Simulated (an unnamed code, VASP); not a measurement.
**Si: VASP beside the unnamed code**

The input POSCAR:

```
Si
1.0
    3.8321295590      0.0000000000      0.0000000000
   -1.9160647795      3.3187215487      0.0000000000
    0.0000000000      0.0000000000      6.1509803546
Si
4
Direct
    0.3333333333      0.6666666667     -0.0014675911
    0.6666666667      0.3333333333      0.4985324089
    0.3333333333      0.6666666667      0.3764675911
    0.6666666667      0.3333333333      0.8764675911
```

The input INCAR.step1:

```
SYSTEM = Si
  PREC = Accurate
  ENCUT = 520
  EDIFF = 1E-5
  ISMEAR = 0
  SIGMA = 0.01
  LREAL = .FALSE.
  LASPH = .TRUE.
  NELM = 100
  ALGO = Normal
  ISIF = 2
  LWAVE = .TRUE.
  LCHARG = .FALSE.
  GGA = PE
  NBANDS = 16
```

INCAR.step2

```
SYSTEM = Si
  PREC = Accurate
  ENCUT = 520
  EDIFF = 1E-6
  ISMEAR = 0
  SIGMA = 0.01
  LREAL = .FALSE.
  LASPH = .TRUE.
  NELM = 100
  ALGO = Normal
  ISIF = 2
  LWAVE = .FALSE.
  LCHARG = .FALSE.
  GGA = PE
  LHFCALC = .TRUE.
  HFSCREEN = 0.2079
  PRECFOCK = Normal
  ISTART = 1
  NBANDS = 16
```

Contents of KPOINTS:

```
regular mesh
0
G
  6 6 4
  0 0 0
```

Input for the unnamed code:

```yaml
crystal:
  lattice:
    - [3.832129559, 0.0, 0.0]
    - [-1.9160647795, 3.3187215487, 0.0]
    - [0.0, 0.0, 6.1509803546]
  atoms:
    - { symbol: Si, position: [0.3333333333, 0.6666666667, -0.0014675911] }
    - { symbol: Si, position: [0.6666666667, 0.3333333333, 0.4985324089] }
    - { symbol: Si, position: [0.3333333333, 0.6666666667, 0.3764675911] }
    - { symbol: Si, position: [0.6666666667, 0.3333333333, 0.8764675911] }
kpoints:
  mp_grid: { grid: [6, 6, 4] }
  band_path:
    path:
      - [0.0, 0.0, 0.0]
      - [0.5, 0.0, 0.0]
      - [0.3333333333, 0.3333333333, 0.0]
      - [0.0, 0.0, 0.5]
      - [0.5, 0.0, 0.5]
      - [0.3333333333, 0.3333333333, 0.5]
      - [0.0, 0.5, 0.0]
    npoints: 1
hamiltonian:
  xc: hse06
scf:
  occupations: { method: fixed }
  n_extra_bands: 5
output:
  forces: true
  stress: true
  eigenvalues: true
  write_density: true
  write_potential: true
  elf: true
  volumetric_format: npy
```

Change from the starting cell: uniaxial_z strain -3.0%.

Alike in both runs: task single point; functional HSE06; k mesh 6 × 6 × 4; no spin polarisation.

|  | VASP | unnamed code |
| --- | --- | --- |
| version | VASP 6.6.1 | unnamed code |
| potentials or method | VASP PAW PBE potentials, release 64 (Si) | plane waves, PAW |
| plane-wave cutoff (eV) | 520 | 420 |
| occupations | gaussian, width 0.01 eV | fixed |
| valence electrons in the cell | 16 | 16 |

```csv
,VASP,unnamed code,unnamed code less VASP
gap on the k mesh at the Fermi level (eV),0.81,0.80,-0.012
pressure (GPa),2.7,3.0,+0.36
"traceless stress, the component that is largest in VASP (GPa)",3.73,3.72,-0.013
rms of the force components (eV/Å),0.013,0.015,+0.0016
```

Atom by atom the forces differ by 0.002 eV/Å (rms over components). The unnamed code's warnings: stress exchange threshold loose, stress scf threshold loose.

Time and hardware:

|  | VASP | unnamed code |
| --- | --- | --- |
| wall time | not given | 23 s |
| run on | 1 core | 2 threads |
| processor | virtual AMD Turin | AMD EPYC 7R13 (Zen 3) |
| GPUs | none | 1 NVIDIA H100 GPU |
| launch command | `mpirun -np 1 vasp_std > vasp.out` | not recorded |

Each time is that of a single run on a host shared with other jobs, which can slow it. A run may also have computed things that aren't shown. The unnamed code was a development build. These times show the scale of the cost.
